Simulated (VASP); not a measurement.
# PdCl4 (I4/mmm) in VASP: single point with PBE

Aim: the single point of PdCl4 with PBE.

All numbers are computed with VASP 6.6.1; they aren't measurements. Logs are shortened: lines on timing, memory, paths and dates and some standing lists are left out, and cuts for length are marked.

### Step 1. The cell of the first run

Symmetry: I4/mmm, No. 139, tetragonal system. Conventional cell: a = 6.331 Å, b = 6.331 Å, c = 5.514 Å, α = 90.00°, β = 90.00°, γ = 90.00°. Pd (site symmetry 4/mmm) has 8 Cl at 2.63 Å within 3.5 Å. Within 3.5 Å of Cl (site symmetry 2/m) lie 2 Pd at 2.63 Å and 6 Cl at 2.76 to 3.17 Å.

The cell was generated, and may not be a known phase.

### Step 2. Single point, PBE

INCAR

```
ALGO = Normal
EDIFF = 1E-6
ENCUT = 500
GGA = PE
GGA_COMPAT = F
ISIF = 2
ISMEAR = 0
LASPH = T
LCHARG = F
LREAL = F
LWAVE = F
NBANDS = 27
NELM = 120
PREC = Accurate
SIGMA = 0.15
```

KPOINTS

```
k-points
0
Gamma
  3 3 3
```

POSCAR

```
PdCl4
1.0
   -3.1655337185      3.1655337185      2.7567655105
    3.1655337185     -3.1655337185      2.7567655105
    3.1655337185      3.1655337185     -2.7567655105
Pd Cl
1 4
Direct
    0.5000000000      0.5000000000      0.0000000000
    0.5000000000      0.5000000000      0.5000000000
    0.0000000000      0.0000000000      0.5000000000
    0.5000000000      0.0000000000      0.0000000000
    0.0000000000      0.5000000000      0.0000000000
```

Potentials or basis: VASP PAW PBE potentials, release 64 (Pd, Cl).

On the command line:

```console
> cat potpaw_PBE.64/Pd/POTCAR potpaw_PBE.64/Cl/POTCAR > POTCAR
> mpirun -np 1 vasp_std > vasp.out
```

OUTCAR:

```text
EDIFF = 1E-6
   ENCUT = 500
   GGA = PE
   ISIF = 2
   ISMEAR = 0
   LASPH = T
   LREAL = F
   NELM = 120
   PREC = Accurate

 ion  position               nearest neighbor table
   1  0.500  0.500  0.000-   2 2.63   3 2.63   4 2.63   5 2.63   2 2.63   4 2.63   5 2.63   3 2.63

   2  0.500  0.500  0.500-   1 2.63   1 2.63
   3  0.000  0.000  0.500-   1 2.63   1 2.63
   4  0.500  0.000  0.000-   1 2.63   1 2.63
   5  0.000  0.500  0.000-   1 2.63   1 2.63

  LATTYP: Found a body centered tetragonal cell.
 ALAT       =     6.3310674370
 C/A-ratio  =     0.8708691032

  Lattice vectors:

 A1 = (  -3.1655337185,   3.1655337185,   2.7567655105)
 A2 = (   3.1655337185,  -3.1655337185,   2.7567655105)
 A3 = (   3.1655337185,   3.1655337185,  -2.7567655105)

Analysis of symmetry for initial positions (statically):
=====================================================================
 Subroutine PRICEL returns:
 Original cell was already a primitive cell.

 Routine SETGRP: Setting up the symmetry group for a
 body centered tetragonal supercell.

 Subroutine GETGRP returns: Found 16 space group operations
 (whereof 16 operations were pure point group operations)
 out of a pool of 16 trial point group operations.

The static configuration has the point symmetry D_4h.

Analysis of symmetry for dynamics (positions and initial velocities):
=====================================================================
 Subroutine PRICEL returns:
 Original cell was already a primitive cell.

 Routine SETGRP: Setting up the symmetry group for a
 body centered tetragonal supercell.

 Subroutine GETGRP returns: Found 16 space group operations
 (whereof 16 operations were pure point group operations)
 out of a pool of 16 trial point group operations.

The dynamic configuration has the point symmetry D_4h.

 Subroutine INISYM returns: Found 16 space group operations
 (whereof 16 operations are pure point group operations),
 and found     1 'primitive' translations

----------------------------------------------------------------------------------------

                                     Primitive cell

  volume of cell :     110.4978

  direct lattice vectors                    reciprocal lattice vectors
    -3.165533718  3.165533718  2.756765511     0.000000000  0.157951248  0.181371973
     3.165533718 -3.165533718  2.756765511     0.157951248  0.000000000  0.181371973
     3.165533718  3.165533718 -2.756765511     0.157951248  0.157951248  0.000000000

  length of vectors
     5.257467406  5.257467406  5.257467406     0.240508605  0.240508605  0.223376796

  position of ions in fractional coordinates (direct lattice)
     0.500000000  0.500000000  0.000000000
     0.500000000  0.500000000  0.500000000
     0.000000000  0.000000000  0.500000000
     0.500000000  0.000000000  0.000000000
     0.000000000  0.500000000  0.000000000

  ion indices of the primitive-cell ions
   primitive index   ion index
                 1           1
                 2           2
                 3           3
                 4           4
                 5           5

----------------------------------------------------------------------------------------

 KPOINTS: k-points

Automatic generation of k-mesh.
 Grid dimensions read from file:
 generate k-points for:    3    3    3

 Generating k-lattice:

  Cartesian coordinates                     Fractional coordinates (reciprocal lattice)
     0.000000000  0.052650416  0.060457324     0.333333333 -0.000000000  0.000000000
     0.052650416  0.000000000  0.060457324    -0.000000000  0.333333333  0.000000000
     0.052650416  0.052650416  0.000000000     0.000000000  0.000000000  0.333333333

  Length of vectors
     0.080169535  0.080169535  0.074458932

  Shift w.r.t. Gamma in fractional coordinates (k-lattice)
     0.000000000  0.000000000  0.000000000

 Subroutine IBZKPT returns following result:
 ===========================================

 Found      6 irreducible k-points:

 Following reciprocal coordinates:
            Coordinates               Weight
  0.000000  0.000000  0.000000      1.000000
  0.333333  0.000000 -0.000000      8.000000
  0.333333  0.333333 -0.000000      8.000000
 -0.333333  0.333333  0.000000      4.000000
 -0.333333  0.333333  0.333333      4.000000
 -0.333333 -0.333333  0.333333      2.000000
   k-points           NKPTS =      6   k-points in BZ     NKDIM =      6   number of bands    NBANDS=     27
   number of dos      NEDOS =    301   number of ions     NIONS =      5
   total plane-waves  NPLWV =  64000
   dimension x,y,z NGX =    40 NGY =   40 NGZ =   40
   dimension x,y,z NGXF=    80 NGYF=   80 NGZF=   80
   ions per type =               1   4
   NGX,Y,Z   is equivalent  to a cutoff of  12.65, 12.65, 12.65 a.u.
   NGXF,Y,Z  is equivalent  to a cutoff of  25.30, 25.30, 25.30 a.u.
 SYSTEM =  unknown system
   PREC   = accura    normal or accurate (medium, high low for compatibility)
   ISTART =      0    job   : 0-new  1-cont  2-samecut
   ICHARG =      2    charge: 1-file 2-atom 10-const
   ISPIN  =      1    spin polarized calculation?
   LNONCOLLINEAR =      F non collinear calculations
   LSORBIT =      F    spin-orbit coupling
   LASPH  =      T    aspherical Exc in radial PAW
   ENCUT  =  500.0 eV  36.75 Ry    6.06 a.u.   9.59  9.59  9.59*2*pi/ulx,y,z
   NELM   =    120;   NELMIN=  2; NELMDL= -5     # of ELM steps
   EDIFF  = 0.1E-05   stopping-criterion for ELM
   LREAL  =      F    real-space projection
   EDIFFG = 0.1E-04   stopping-criterion for IOM
   NSW    =      0    number of steps for IOM
   IBRION =     -1    ionic relax: 0-MD 1-quasi-New 2-CG
   NFREE  =      0    steps in history (QN), initial steepest desc. (CG)
   ISIF   =      2    stress and relaxation
   ISYM   =      2    0-nonsym 1-usesym 2-fastsym
   POTIM  = 0.5000    time-step for ionic-motion
   TEBEG  =    0.0;   TEEND  =   0.0 temperature during run
   PSTRESS=    0.0 pullay stress
   NELECT =      38.0000    total number of electrons
   NUPDOWN=      -1.0000    fix difference up-down
   EMIN   =  10.00;   EMAX   =-10.00  energy-range for DOS
   EFERMI =   0.00;   METHOD = LEGACY
   ISMEAR =     0;   SIGMA  =   0.15  broadening in eV -4-tet -1-fermi 0-gaus
   EFERMI_NEDOS =   21; number of points for ismear=-14 and -15
   IALGO  =     38    algorithm
   IMIX   =      4    mixing-type and parameters
     AMIX     =   0.40;   BMIX     =  1.00
     AMIX_MAG =   1.60;   BMIX_MAG =  1.00
  volume/ion in A,a.u.               =      22.10       149.14
  Fermi-wavevector in a.u.,A,eV,Ry     =   1.146968  2.167456 17.898962  1.315537
  Thomas-Fermi vector in A             =   2.283650
   LORBIT       =      0    0 simple, 1 ext, 2 COOP (PROOUT), +10 PAW based schemes
   GGA     = PE    functional components
   LHFCALC =     F    Hartree Fock is set to
   AEXX    =    0.0000 exact exchange contribution
   IVDW    =     0    specifies the selected vdW correction
   LEPSILON=     F    determine dielectric tensor
   LRPA    =     F    only Hartree local field effects (RPA)
 non-spin polarized calculation
 Gauss-broadening in eV      SIGMA  =   0.15
  energy-cutoff  :      500.00
  volume of cell :      110.50
 maximum number of plane-waves:      2830
 NGX is ok and might be reduce to    40

 number of electron      38.0000002 magnetization

 Free energy of the ion-electron system (eV)
  ---------------------------------------------------
  ext. energy  EPLUGINS =         0.00000000
  ---------------------------------------------------
  free energy    TOTEN  =       -11.82307497 eV

  energy without entropy =      -11.75401264  energy(sigma->0) =      -11.78854381

 E-fermi :   2.4465     XC(G=0):  -9.2911

 val. band max:        2.1379193372   @ k =   0.3333   0.0000  -0.0000
 cond. band min:       2.4936118952   @ k =  -0.3333   0.3333   0.3333
 fundamental gap:      0.3556925580
 Fermi energy:         2.4464870933

 k-point     1 :       0.0000    0.0000    0.0000
  band No.  band energies     occupation
      1     -13.2539      2.00000
      2     -12.1437      2.00000
      3     -11.2835      2.00000
      4     -11.2835      2.00000
      5      -2.5898      2.00000
      6      -2.5898      2.00000
      7      -1.4313      2.00000
      8      -1.4273      2.00000
      9      -1.4273      2.00000
     10      -0.3192      2.00000
     11      -0.0032      2.00000
     12       0.0957      2.00000
     13       0.1856      2.00000
     14       0.3040      2.00000
     15       0.3040      2.00000
     16       1.0771      2.00000
     17       1.0771      2.00000
     18       1.7221      2.00000
     19       2.6053      0.13423
     20       2.8514      0.00013
     21       3.4462      0.00000
     22       5.1179      0.00000
     23       9.3486      0.00000
     24       9.3655      0.00000
     25       9.5787      0.00000
     26      12.2729      0.00000
     27      13.3322      0.00000

 k-point     2 :       0.3333    0.0000   -0.0000
  band No.  band energies     occupation
      1     -12.8023      2.00000
      2     -11.9784      2.00000
      3     -11.8144      2.00000
      4     -11.5539      2.00000
      5      -2.6394      2.00000
      6      -2.2811      2.00000
      7      -1.7201      2.00000
      8      -1.2457      2.00000
      9      -0.8130      2.00000
     10      -0.5980      2.00000
     11      -0.2583      2.00000
     12      -0.0419      2.00000
     13       0.1728      2.00000
     14       0.2666      2.00000
     15       0.8887      2.00000
     16       0.9835      2.00000
     17       1.3490      2.00000
     18       1.5735      2.00000
     19       1.8403      2.00000
     20       2.1379      1.99638
     21       2.9368      0.00000
     22       7.2879      0.00000
     23      10.3116      0.00000
     24      10.6742      0.00000
     25      10.9852      0.00000
     26      12.2984      0.00000
     27      13.0458      0.00000

 k-point     3 :       0.3333    0.3333   -0.0000
  band No.  band energies     occupation
      1     -12.4001      2.00000
      2     -12.3449      2.00000
      3     -11.9532      2.00000
      4     -11.4380      2.00000
      5      -2.7363      2.00000
      6      -2.2912      2.00000
      7      -1.9486      2.00000
      8      -1.3844      2.00000
      9      -1.2433      2.00000
     10      -1.0035      2.00000
     11       0.0023      2.00000
     12       0.2815      2.00000
     13       0.4787      2.00000
     14       0.6569      2.00000
     15       0.9398      2.00000
     16       0.9804      2.00000
     17       1.3463      2.00000
     18       1.6047      2.00000
     19       1.6394      2.00000
     20       2.4989      0.62121
     21       2.5438      0.35901
     22       8.8558      0.00000
     23      10.7356      0.00000
     24      11.3573      0.00000
     25      11.4014      0.00000
     26      12.2515      0.00000
     27      12.4623      0.00000

 k-point     4 :      -0.3333    0.3333    0.0000
  band No.  band energies     occupation
      1     -12.9660      2.00000
      2     -12.3993      2.00000
      3     -11.3053      2.00000
      4     -11.2559      2.00000
      5      -3.2602      2.00000
      6      -2.5712      2.00000
      7      -1.8104      2.00000
      8      -1.5304      2.00000
      9      -1.1812      2.00000
     10      -0.4450      2.00000
     11      -0.0870      2.00000
     12       0.0205      2.00000
     13       0.0806      2.00000
     14       0.5549      2.00000
     15       0.5758      2.00000
     16       0.9076      2.00000
     17       1.1317      2.00000
     18       1.8780      2.00000
     19       2.5000      0.61384
     20       3.1292      0.00000
     21       3.4813      0.00000
     22       7.2461      0.00000
     23      10.3758      0.00000
     24      10.4501      0.00000
     25      10.9920      0.00000
     26      12.1741      0.00000
     27      12.8797      0.00000

 k-point     5 :      -0.3333    0.3333    0.3333
  band No.  band energies     occupation
      1     -12.7753      2.00000
      2     -12.4872      2.00000
      3     -11.6223      2.00000
      4     -10.8755      2.00000
      5      -3.6618      2.00000
      6      -2.9517      2.00000
      7      -2.3636      2.00000
      8      -1.9945      2.00000
      9      -1.8202      2.00000
     10      -1.6302      2.00000
     11      -0.2890      2.00000
     12       0.6805      2.00000
     13       0.8360      2.00000
     14       0.9615      2.00000
     15       1.2605      2.00000
     16       1.6392      2.00000
     17       2.1287      1.99726
     18       2.4936      0.65683
     19       2.7631      0.00283
     20       3.3502      0.00000
     21       3.5319      0.00000
     22       8.1176      0.00000
     23      10.4832      0.00000
     24      10.6921      0.00000
     25      10.9066      0.00000
     26      11.4889      0.00000
     27      12.1627      0.00000

 k-point     6 :      -0.3333   -0.3333    0.3333
  band No.  band energies     occupation
      1     -12.3177      2.00000
      2     -12.3177      2.00000
      3     -12.1974      2.00000
      4     -11.1565      2.00000
      5      -3.2907      2.00000
      6      -2.1811      2.00000
      7      -2.1080      2.00000
      8      -2.1080      2.00000
      9      -1.9594      2.00000
     10      -1.8550      2.00000
     11       0.5241      2.00000
     12       0.8170      2.00000
     13       0.8198      2.00000
     14       0.8791      2.00000
     15       0.8791      2.00000
     16       1.7874      2.00000
     17       1.7874      2.00000
     18       1.9623      1.99999
     19       2.5705      0.24245
     20       2.5705      0.24245
     21       3.0098      0.00000
     22       8.1832      0.00000
     23      10.6873      0.00000
     24      10.6873      0.00000
     25      11.2507      0.00000
     26      11.6385      0.00000
     27      12.5027      0.00000

------------------------ aborting loop because EDIFF is reached ----------------------------------------

  FORCE on cell =-STRESS in cart. coord.  units (eV):
  Direction    XX          YY          ZZ          XY          YZ          ZX
  --------------------------------------------------------------------------------------
  -------------------------------------------------------------------------------------
  Total        0.2824980      0.2824980     -0.5189783      0.0000000      0.0000000      0.0000000
  in kB        4.0961154      4.0961154     -7.5249926      0.0000000      0.0000000      0.0000000
  external PRESSURE =       0.2224127 kB  Pullay stress =       0.0000000 kB

 VOLUME and BASIS-vectors are now :
 -----------------------------------------------------------------------------
  energy-cutoff  :      500.00
  volume of cell :      110.50
      direct lattice vectors                 reciprocal lattice vectors
    -3.165533718  3.165533718  2.756765511     0.000000000  0.157951248  0.181371973
     3.165533718 -3.165533718  2.756765511     0.157951248  0.000000000  0.181371973
     3.165533718  3.165533718 -2.756765511     0.157951248  0.157951248  0.000000000

 POSITION                                       TOTAL-FORCE (eV/Angst)
 -----------------------------------------------------------------------------------
      0.00000      0.00000      2.75677         0.000000     -0.000000      0.000000
      1.58277      1.58277      1.37838        -0.000000     -0.000000     -0.000000
      1.58277      1.58277     -1.37838        -0.000000      0.000000      0.000000
     -1.58277      1.58277      1.37838         0.000000      0.000000     -0.000000
      1.58277     -1.58277      1.37838        -0.000000     -0.000000      0.000000
 -----------------------------------------------------------------------------------
    total drift:                                0.000000     -0.000000      0.000000

  FREE ENERGIE OF THE ION-ELECTRON SYSTEM (eV)
  ---------------------------------------------------
  free  energy   TOTEN  =       -11.8230749701 eV

  energy  without entropy=      -11.7540126406  energy(sigma->0) =      -11.78854381
```

Wall time 38 s (1 thread of Intel Xeon 8481C, shared host); peak memory 0.23 GiB.

Results:

```
Free energy            : -11.8231 eV
Pressure               : 0.0 GPa
Band gap on the k mesh : zero (bands 19 and 20 overlap by 0.63 eV)
```

Levels at points of the mesh, in eV from the Fermi level:
| k point | band 14 | band 15 | band 16 | band 17 | band 18 | band 19 | band 20 | band 21 | band 22 | band 23 |
| --- | --- | --- | --- | --- | --- | --- | --- | --- | --- | --- |
| (0.00, 0.00, 0.00) | -2.14 | -2.14 | -1.37 | -1.37 | -0.72 | 0.16 | 0.40 | 1.00 | 2.67 | 6.90 |

Caveat: the k points lie up to 0.50 Å⁻¹ apart, too coarse for converged energies and pressures of a metal.

The gap in the log of VASP goes by the Fermi energy; the results here count the filled bands.